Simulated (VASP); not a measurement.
Input of a VASP 6.6.1 run:

File INCAR:

```
SYSTEM = BSe
ALGO = Normal ; EDIFF = 1E-7
EDIFFG = -0.04 ; ENCUT = 500
GGA = PE ; GGA_COMPAT = .FALSE.
IBRION = 2 ; ISIF = 3
ISMEAR = 0 ; LASPH = .TRUE.
LCHARG = .FALSE. ; LREAL = .FALSE.
LWAVE = .FALSE. ; NELM = 120
NELMIN = 4 ; NSW = 90
PREC = Accurate ; SIGMA = 0.1
```

KPOINTS

```
k-points
0
G
  6 6 6
  0 0 0
```

Contents of POSCAR:

```
BSe
1.0
    0.0000000000      2.6495441700      2.6495441700
    2.6495441700      0.0000000000      2.6495441700
    2.6495441700      2.6495441700      0.0000000000
B Se
1 1
Direct
    0.0000000000      0.0000000000      0.0000000000
    0.7500000000      0.7500000000      0.7500000000
```

Potentials or basis: VASP PAW PBE potentials, release 64 (B, Se).

Run with:

```sh
$ cat potpaw_PBE.64/B/POTCAR potpaw_PBE.64/Se/POTCAR > POTCAR
$ mpirun -np 1 vasp_std > vasp.out
```

Task: What does it give for the relaxed volume?

Result: 15.20 Å³/atom.

Task: Estimate the space group after relaxing (to 0.1 Å).

Result: F-43m (No. 216).

Task: What does it give for the band gap on the k mesh?

Result: Zero (an odd number of electrons rules out a gap without spin polarisation).

Task: Estimate the relaxed cell.

Result: a = 3.503 Å, b = 3.503 Å, c = 3.503 Å, α = 60.00°, β = 60.00°, γ = 60.00°.

The path:
```csv
step,energy change (eV),largest force (eV/Å),pressure (GPa),volume (Å³)
1,0.0000,0.0000,-7.97,37.20
2,-0.1904,0.0000,-4.48,32.44
3,-0.2194,0.0000,2.18,29.52
4,-0.2240,0.0000,-0.39,30.40
```

Caveat: the volume moved by over 15 % at a fixed basis, so the end points are rough; an odd number of electrons without spin polarisation forces a metal; a magnetic or distorted state may lie lower.

Run time: the PBE cell relaxation behind this (2 atoms in its input) took 25 s (wall time) on one MPI rank of Intel Xeon 8259CL. The host was shared with other jobs.
